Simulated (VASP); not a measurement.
Input of a VASP 6.6.1 run:

The input INCAR:

```
ALGO = Normal
EDIFF = 1E-6
ENCUT = 400
GGA = CA
GGA_COMPAT = F
ISIF = 2
ISMEAR = -1
LASPH = T
LCHARG = F
LORBIT = 11
LORBMOM = T
LREAL = F
LSORBIT = T
LWAVE = F
MAGMOM = 0 0 0 0 0 0
NBANDS = 26
NELM = 200
NELMDL = -8
PREC = Accurate
SIGMA = 0.01
```

Contents of KPOINTS:

```
k-points
0
Gamma
  1 1 1
```

POSCAR

```
Cl
1.0
   12.0000000000      0.0000000000      0.0000000000
    0.0000000000     12.3000000000      0.0000000000
    0.0000000000      0.0000000000     12.6000000000
Cl
2
Direct
    0.5000000000      0.5000000000      0.4214385167
    0.5000000000      0.5000000000      0.5785614833
```

Potentials or basis: VASP PAW LDA potentials, release 64 (Cl).

The run is started by

```sh
$ cat potpaw_LDA.64/Cl/POTCAR > POTCAR
$ mpirun -np 1 vasp_ncl > vasp.out
```

Q: What does it give for the largest force?

A: 0.169 eV/Å.

Q: Estimate the net moment.

A: 0.00 μB per cell.

Moments on the atoms (μB; x, y, z):
```
Cl  0.00 0.00 0.00
Cl  0.00 0.00 0.00
```

Timing: the LDA single point with spin-orbit coupling behind this (2 atoms in its input) took 5.7 min on one MPI rank of Intel Xeon 8259CL. The host was shared, so the time is rough.
